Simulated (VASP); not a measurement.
# TiN (Fm-3m) in VASP: single point with LDA

Aim: the single point of TiN with LDA.

Program: VASP 6.6.1. These are calculated values, not measurements. Logs are shortened: lines on timing, memory, paths and dates and some standing lists are left out, and cuts for length are marked.

**1. The cell of the first run**

Symmetry: Fm-3m, No. 225, cubic system. Conventional cell: a = 4.241 Å, b = 4.241 Å, c = 4.241 Å, α = 90.00°, β = 90.00°, γ = 90.00°. Within 2.8 Å of Ti (site symmetry m-3m) lie 6 N at 2.12 Å. Within 2.8 Å of N (site symmetry m-3m) lie 6 Ti at 2.12 Å.

**2. Single point, LDA**

Input file INCAR:

```
  PREC = Accurate
  ENCUT = 600
  EDIFF = 1E-6
  ISMEAR = 0
  SIGMA = 0.1
  LREAL = False
  LASPH = True
  NELM = 120
  ALGO = Normal
  ISIF = 2
  LWAVE = False
  LCHARG = False
  GGA = CA
  NBANDS = 16
  GGA_COMPAT = False
```

Input file KPOINTS:

```
Automatic mesh
0
Gamma
  18 18 18
```

Input file POSCAR:

```
TiN
1.0
    0.0000000000      2.1206234500      2.1206234500
    2.1206234500      0.0000000000      2.1206234500
    2.1206234500      2.1206234500      0.0000000000
Ti N
1 1
Direct
    0.0000000000      0.0000000000      0.0000000000
    0.5000000000      0.5000000000      0.5000000000
```

Potentials or basis: VASP PAW LDA potentials, release 64 (Ti_sv, N).

Run with:

```
> cat potpaw_LDA.64/Ti_sv/POTCAR potpaw_LDA.64/N/POTCAR > POTCAR
> mpirun -np 1 vasp_std > vasp.out
```

OUTCAR:

```text
PREC = Accurate
   ENCUT = 600
   EDIFF = 1E-6
   ISMEAR = 0
   LREAL = False
   LASPH = True
   NELM = 120
   ISIF = 2
   GGA = CA

 ion  position               nearest neighbor table
   1  0.000  0.000  0.000-   2 2.12   2 2.12   2 2.12   2 2.12   2 2.12   2 2.12
   2  0.500  0.500  0.500-   1 2.12   1 2.12   1 2.12   1 2.12   1 2.12   1 2.12

  LATTYP: Found a face centered cubic cell.
 ALAT       =     4.2412469000

  Lattice vectors:

 A1 = (   0.0000000000,   2.1206234500,   2.1206234500)
 A2 = (   2.1206234500,   0.0000000000,   2.1206234500)
 A3 = (   2.1206234500,   2.1206234500,   0.0000000000)

Analysis of symmetry for initial positions (statically):
=====================================================================
 Subroutine PRICEL returns:
 Original cell was already a primitive cell.

 Routine SETGRP: Setting up the symmetry group for a
 face centered cubic supercell.

 Subroutine GETGRP returns: Found 48 space group operations
 (whereof 48 operations were pure point group operations)
 out of a pool of 48 trial point group operations.

The static configuration has the point symmetry O_h .

Analysis of symmetry for dynamics (positions and initial velocities):
=====================================================================
 Subroutine PRICEL returns:
 Original cell was already a primitive cell.

 Routine SETGRP: Setting up the symmetry group for a
 face centered cubic supercell.

 Subroutine GETGRP returns: Found 48 space group operations
 (whereof 48 operations were pure point group operations)
 out of a pool of 48 trial point group operations.

The dynamic configuration has the point symmetry O_h .

 Subroutine INISYM returns: Found 48 space group operations
 (whereof 48 operations are pure point group operations),
 and found     1 'primitive' translations

----------------------------------------------------------------------------------------

                                     Primitive cell

  volume of cell :      19.0731

  direct lattice vectors                    reciprocal lattice vectors
     0.000000000  2.120623450  2.120623450    -0.235779718  0.235779718  0.235779718
     2.120623450  0.000000000  2.120623450     0.235779718 -0.235779718  0.235779718
     2.120623450  2.120623450  0.000000000     0.235779718  0.235779718 -0.235779718

  length of vectors
     2.999014444  2.999014444  2.999014444     0.408382452  0.408382452  0.408382452

  position of ions in fractional coordinates (direct lattice)
     0.000000000  0.000000000  0.000000000
     0.500000000  0.500000000  0.500000000

  ion indices of the primitive-cell ions
   primitive index   ion index
                 1           1
                 2           2

----------------------------------------------------------------------------------------

 KPOINTS: Automatic mesh

Automatic generation of k-mesh.
 Grid dimensions read from file:
 generate k-points for:   18   18   18

 Generating k-lattice:

  Cartesian coordinates                     Fractional coordinates (reciprocal lattice)
    -0.013098873  0.013098873  0.013098873     0.055555556  0.000000000  0.000000000
     0.013098873 -0.013098873  0.013098873     0.000000000  0.055555556  0.000000000
     0.013098873  0.013098873 -0.013098873     0.000000000  0.000000000  0.055555556

  Length of vectors
     0.022687914  0.022687914  0.022687914

  Shift w.r.t. Gamma in fractional coordinates (k-lattice)
     0.000000000  0.000000000  0.000000000

 Subroutine IBZKPT returns following result:
 ===========================================

 Found    195 irreducible k-points:

 Following reciprocal coordinates:
            Coordinates               Weight
  0.000000  0.000000  0.000000      1.000000
  0.055556  0.000000  0.000000      8.000000
  0.111111  0.000000  0.000000      8.000000
  0.166667  0.000000  0.000000      8.000000
  0.222222  0.000000  0.000000      8.000000
  0.277778  0.000000  0.000000      8.000000
[... 16 lines left out ...]
 -0.277778  0.055556  0.000000     24.000000
 -0.222222  0.055556  0.000000     24.000000
 [... further k-points ...]
   k-points           NKPTS =    195   k-points in BZ     NKDIM =    195   number of bands    NBANDS=     16
   number of dos      NEDOS =    301   number of ions     NIONS =      2
   total plane-waves  NPLWV =  13824
   dimension x,y,z NGX =    24 NGY =   24 NGZ =   24
   dimension x,y,z NGXF=    48 NGYF=   48 NGZF=   48
   ions per type =               1   1
   NGX,Y,Z   is equivalent  to a cutoff of  13.30, 13.30, 13.30 a.u.
   NGXF,Y,Z  is equivalent  to a cutoff of  26.61, 26.61, 26.61 a.u.
 SYSTEM =  unknown system
   PREC   = accura    normal or accurate (medium, high low for compatibility)
   ISTART =      0    job   : 0-new  1-cont  2-samecut
   ICHARG =      2    charge: 1-file 2-atom 10-const
   ISPIN  =      1    spin polarized calculation?
   LNONCOLLINEAR =      F non collinear calculations
   LSORBIT =      F    spin-orbit coupling
   LASPH  =      T    aspherical Exc in radial PAW
   ENCUT  =  600.0 eV  44.10 Ry    6.64 a.u.   5.99  5.99  5.99*2*pi/ulx,y,z
   NELM   =    120;   NELMIN=  2; NELMDL= -5     # of ELM steps
   EDIFF  = 0.1E-05   stopping-criterion for ELM
   LREAL  =      F    real-space projection
   EDIFFG = 0.1E-04   stopping-criterion for IOM
   NSW    =      0    number of steps for IOM
   IBRION =     -1    ionic relax: 0-MD 1-quasi-New 2-CG
   NFREE  =      0    steps in history (QN), initial steepest desc. (CG)
   ISIF   =      2    stress and relaxation
   ISYM   =      2    0-nonsym 1-usesym 2-fastsym
   POTIM  = 0.5000    time-step for ionic-motion
   TEBEG  =    0.0;   TEEND  =   0.0 temperature during run
   PSTRESS=    0.0 pullay stress
   NELECT =      17.0000    total number of electrons
   NUPDOWN=      -1.0000    fix difference up-down
   EMIN   =  10.00;   EMAX   =-10.00  energy-range for DOS
   EFERMI =   0.00;   METHOD = LEGACY
   ISMEAR =     0;   SIGMA  =   0.10  broadening in eV -4-tet -1-fermi 0-gaus
   EFERMI_NEDOS =   21; number of points for ismear=-14 and -15
   IALGO  =     38    algorithm
   IMIX   =      4    mixing-type and parameters
     AMIX     =   0.40;   BMIX     =  1.00
     AMIX_MAG =   1.60;   BMIX_MAG =  1.00
  volume/ion in A,a.u.               =       9.54        64.36
  Fermi-wavevector in a.u.,A,eV,Ry     =   1.575497  2.977258 33.772256  2.482191
  Thomas-Fermi vector in A             =   2.676472
   LORBIT       =      0    0 simple, 1 ext, 2 COOP (PROOUT), +10 PAW based schemes
   GGA     = CA    functional components
   LHFCALC =     F    Hartree Fock is set to
   AEXX    =    0.0000 exact exchange contribution
   IVDW    =     0    specifies the selected vdW correction
   LEPSILON=     F    determine dielectric tensor
   LRPA    =     F    only Hartree local field effects (RPA)
 non-spin polarized calculation
 Gauss-broadening in eV      SIGMA  =   0.10
  energy-cutoff  :      600.00
  volume of cell :       19.07
 maximum number of plane-waves:       650
   NGX = 11   NGY = 11   NGZ = 11

 number of electron      17.0000002 magnetization

 Free energy of the ion-electron system (eV)
  ---------------------------------------------------
  ext. energy  EPLUGINS =         0.00000000
  ---------------------------------------------------
  free energy    TOTEN  =       -21.63738982 eV

  energy without entropy =      -21.63322600  energy(sigma->0) =      -21.63530791

 E-fermi :  11.1689     XC(G=0): -13.3739

 val. band max:       11.1349514963   @ k =   0.5000   0.2222   0.0000
 cond. band min:      11.1734971665   @ k =   0.1111   0.0556   0.0000
 fundamental gap:      0.0385456701
 Fermi energy:        11.1688887315

 k-point     1 :       0.0000    0.0000    0.0000
  band No.  band energies     occupation
      1     -45.9628      2.00000
      2     -22.3203      2.00000
      3     -22.3203      2.00000
      4     -22.3203      2.00000
      5      -5.6543      2.00000
      6       9.1809      2.00000
[... 8 lines left out ...]
     15      24.3609      0.00000
     16      30.9670      0.00000

 k-point     2 :       0.0556    0.0000    0.0000
  band No.  band energies     occupation
      1     -45.9597      2.00000
      2     -22.3415      2.00000
      3     -22.3221      2.00000
      4     -22.3221      2.00000
      5      -5.5928      2.00000
      6       8.8104      2.00000
[... 8 lines left out ...]
     15      24.4128      0.00000
     16      30.8689      0.00000

 k-point     3 :       0.1111    0.0000    0.0000
  band No.  band energies     occupation
      1     -45.9508      2.00000
      2     -22.4023      2.00000
      3     -22.3271      2.00000
      4     -22.3271      2.00000
      5      -5.4127      2.00000
      6       8.0262      2.00000
[... 8 lines left out ...]
     15      24.4951      0.00000
     16      30.5925      0.00000

 k-point     4 :       0.1667    0.0000    0.0000
  band No.  band energies     occupation
      1     -45.9372      2.00000
      2     -22.4943      2.00000
      3     -22.3349      2.00000
      4     -22.3349      2.00000
      5      -5.1280      2.00000
      6       7.1006      2.00000
[... 8 lines left out ...]
     15      24.4475      0.00000
     16      30.0221      0.00000
[... 324 lines left out ...]
 k-point    22 :      -0.3333    0.0556    0.0000
  band No.  band energies     occupation
      1     -45.8788      2.00000
      2     -22.8551      2.00000
      3     -22.3887      2.00000
      4     -22.3607      2.00000
      5      -3.7652      2.00000
      6       4.1711      2.00000
[... 8 lines left out ...]
     15      24.1608      0.00000
     16      26.5930      0.00000

 k-point    23 :      -0.2778    0.0556    0.0000
  band No.  band energies     occupation
      1     -45.8947      2.00000
      2     -22.7565      2.00000
      3     -22.3808      2.00000
      4     -22.3498      2.00000
      5      -4.1763      2.00000
      6       4.9099      2.00000
[... 8 lines left out ...]
     15      24.0147      0.00000
     16      27.3706      0.00000

 k-point    24 :      -0.2222    0.0556    0.0000
  band No.  band energies     occupation
      1     -45.9123      2.00000
      2     -22.6453      2.00000
      3     -22.3703      2.00000
      4     -22.3392      2.00000
      5      -4.5932      2.00000
      6       5.7513      2.00000
[... 8 lines left out ...]
     15      24.1520      0.00000
     16      28.2081      0.00000

 [... further k-points ...]
[... 5 lines left out ...]
  --------------------------------------------------------------------------------------
  -------------------------------------------------------------------------------------
  Total       -1.6007676     -1.6007676     -1.6007676      0.0000000     -0.0000000      0.0000000
  in kB     -134.4677634   -134.4677634   -134.4677634      0.0000000     -0.0000000      0.0000000
  external PRESSURE =    -134.4677634 kB  Pullay stress =       0.0000000 kB

 VOLUME and BASIS-vectors are now :
 -----------------------------------------------------------------------------
  energy-cutoff  :      600.00
  volume of cell :       19.07
      direct lattice vectors                 reciprocal lattice vectors
     0.000000000  2.120623450  2.120623450    -0.235779718  0.235779718  0.235779718
     2.120623450  0.000000000  2.120623450     0.235779718 -0.235779718  0.235779718
     2.120623450  2.120623450  0.000000000     0.235779718  0.235779718 -0.235779718

 POSITION                                       TOTAL-FORCE (eV/Angst)
 -----------------------------------------------------------------------------------
      0.00000      0.00000      0.00000         0.000000      0.000000      0.000000
      2.12062      2.12062      2.12062         0.000000      0.000000      0.000000
 -----------------------------------------------------------------------------------
    total drift:                                0.000000     -0.000000     -0.000000

  FREE ENERGIE OF THE ION-ELECTRON SYSTEM (eV)
  ---------------------------------------------------
  free  energy   TOTEN  =       -21.6373898225 eV

  energy  without entropy=      -21.6332260033  energy(sigma->0) =      -21.63530791
```

It took 33 s on 1 thread of Intel Xeon 8481C, shared host; peak memory 0.18 GiB.

Results:

```
Free energy            : -21.6374 eV
Pressure               : -13.4 GPa
Band gap on the k mesh : zero (an odd number of electrons rules out a gap without spin polarisation)
```

Caveat: the cell stands under tension; an odd number of electrons without spin polarisation forces a metal; a magnetic or distorted state may lie lower.

The gap in the log of VASP goes by the Fermi energy; the results here count the filled bands.